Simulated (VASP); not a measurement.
Crystal: Mg5O.

```xyz
6
Lattice="0.0000 3.5596 3.5596 3.5596 0.0000 3.5596 3.5596 3.5596 0.0000" Properties=species:S:1:pos:R:3 pbc="T T T"
Mg    0.7214    0.7214    0.7214
Mg    2.8382    2.8382    0.7214
Mg    2.8382    0.7214    2.8382
Mg    0.7214    2.8382    2.8382
Mg    5.3394    5.3394    5.3394
O     1.7798    1.7798    1.7798
```

The cell was generated, and may not be a known phase.

| Property | Result |
| --- | --- |
| Program | VASP 6.6.1 |
| Task | relaxation of cell and atoms |
| Functional | PBE |
| Potentials or basis | VASP PAW PBE potentials, release 64 (Mg, O) |
| Cutoff | 600 eV |
| k mesh | 4 × 4 × 4 |
| Occupations | gaussian, width 0.2 eV |
| Spin | no spin polarisation |

At the start: pressure 60.6 GPa; volume 15.03 Å³/atom.

Problem. Where does the relaxation end?

Solution. Over 10 steps the energy falls by 1986.9 meV/atom and the volume is 26.17 Å³/atom (+74.1 %); space group F-43m (No. 216, to 0.1 Å) before and after.

The path:
```tsv
step	energy change (eV)	largest force (eV/Å)	pressure (GPa)	volume (Å³)
1	0.0000	12.7728	60.64	90.20
2	-1.7616	14.6860	19.07	186.74
3	-8.9174	6.4804	21.29	124.33
4	-10.6084	0.5893	-6.86	207.66
5	-11.7957	0.7919	-1.21	166.18
6	-11.7980	0.8612	-0.93	165.01
7	-11.7981	0.9157	-0.72	164.12
8	-11.8959	0.5062	0.15	158.05
9	-11.9120	0.2132	0.81	154.40
10	-11.9216	0.0352	-0.01	157.03
```

Final structure:
```
CELL_PARAMETERS angstrom
0.00000 4.28203 4.28203
4.28203 0.00000 4.28203
4.28203 4.28203 0.00000
ATOMIC_POSITIONS crystal
Mg 0.11913 0.11913 0.11913
Mg 0.11913 0.11913 0.64260
Mg 0.11913 0.64260 0.11913
Mg 0.64260 0.11913 0.11913
Mg 0.75000 0.75000 0.75000
O 0.25000 0.25000 0.25000
```

Caveat: the k points lie up to 0.32 Å⁻¹ apart in the final cell; the volume moved by over 15 % at a fixed basis, so the end points are rough; the relaxation stopped at a loose force limit of 0.08 eV/Å, so its end isn't a converged minimum.

The PBE cell relaxation behind this (6 atoms in its input) took 2.9 min on one MPI rank of Intel Xeon (Emerald Rapids). Launch command: `mpirun -np 1 vasp_std > vasp.out`. The host was shared with other jobs, which can slow a run.
